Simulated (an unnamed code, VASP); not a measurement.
## One calculation of Lu, two programs

POSCAR

```
Lu
1.0
   -1.9464185914      1.9464185914      1.9464185914
    1.9464185914     -1.9464185914      1.9464185914
    1.9464185914      1.9464185914     -1.9464185914
Lu
1
Direct
    0.0000000000      0.0000000000      0.0000000000
```

Contents of INCAR.step1:

```
PREC     = Accurate       # precision mode
ENCUT    = 600            # plane-wave cutoff, eV
ISMEAR   = -1             # smearing method
SIGMA    = 0.1            # smearing width, eV
LREAL    = False          # projectors in reciprocal space
LASPH    = True           # aspherical terms in the spheres
NELM     = 100            # most SCF steps
GGA      = PE             # functional
ALGO     = Normal         # electronic algorithm
EDIFF    = 1E-4           # SCF threshold, eV
LWAVE    = True           # write WAVECAR
LCHARG   = False          # write CHGCAR
```

File INCAR.step2:

```
PREC     = Accurate       # precision mode
ENCUT    = 600            # plane-wave cutoff, eV
EDIFF    = 1E-7           # SCF threshold, eV
ISMEAR   = -1             # smearing method
SIGMA    = 0.1            # smearing width, eV
LREAL    = False          # projectors in reciprocal space
LASPH    = True           # aspherical terms in the spheres
NELM     = 100            # most SCF steps
ALGO     = Normal         # electronic algorithm
ISIF     = 3              # what is computed and relaxed
LWAVE    = False          # write WAVECAR
LCHARG   = False          # write CHGCAR
METAGGA  = R2SCAN         # meta-GGA
LMIXTAU  = True         
IBRION   = 2              # ionic algorithm
NSW      = 80             # ionic steps
EDIFFG   = -0.01          # ionic threshold
ISTART   = 1
```

Contents of KPOINTS:

```
Automatic mesh
0
Gamma
  11 11 11
```

Input for the unnamed code:

```yaml
crystal:
  lattice:
    - [-1.9464185914, 1.9464185914, 1.9464185914]
    - [1.9464185914, -1.9464185914, 1.9464185914]
    - [1.9464185914, 1.9464185914, -1.9464185914]
  atoms:
    - { symbol: Lu, position: [0.0, 0.0, 0.0] }
hamiltonian:
  xc: r2scan
  pseudopotentials:
    kind: paw
    paw:
      Lu: "pseudopotentials/Lu.paw"
basis:
  ecutwfc: 500
  fft_grid_basis: typed
kpoints:
  mp_grid: { grid: [11, 11, 11], shift: [0, 0, 0] }
magnetization:
  spin_polarized: false
scf:
  occupations: { method: fermi_dirac, width: 0.1 }
relax:
  max_steps: 60
  f_tol: 0.01
  cell: {}
```

Alike in both runs: task relaxation of cell and atoms; functional r2SCAN; k mesh 11 × 11 × 11; occupations fermi-dirac, width 0.1 eV; no spin polarisation.

|  | VASP | unnamed code |
| --- | --- | --- |
| version | VASP 6.6.1 | unnamed code |
| potentials or method | VASP PAW PBE potentials, release 64 (Lu) | plane waves (500 eV) with PAW, scalar-relativistic |
| plane-wave cutoff (eV) | 600 | 500 |
| valence electrons in the cell | 25 | 25 |

The unnamed code gave:

| Property | Result |
| --- | --- |
| relaxed volume (Å³/atom) | 29.61 |
| relaxed length of the cell vector where the two differ most in proportion (Å) | 3.376 |

Problem. Estimate VASP's values.

Solution. Relaxed volume (Å³/atom): 29.82; relaxed length of the cell vector where the two differ most in proportion (Å): 3.383.

VASP's potentials were made for PBE, not for r2SCAN.

Neither program's run includes spin-orbit coupling.

Cost of the runs:

|  | unnamed code | VASP |
| --- | --- | --- |
| wall time | 20 s | not given |
| run on | 1 thread | 1 core |
| processor | Intel Xeon Platinum 8259CL (Skylake/Cascade Lake) | Intel Xeon 8259CL |
| launch command | `dft run input.yaml --threads 1 --pin off --max-ram 3584MiB --backend cpu --events-out ev --progress --plain --runs-dir out` | `mpirun -np 1 vasp_std > vasp.out` |

Each run was timed once on a host shared with other jobs, which can slow it. The unnamed code's time covers its whole relaxation, of 3 steps. The unnamed code was a development build.
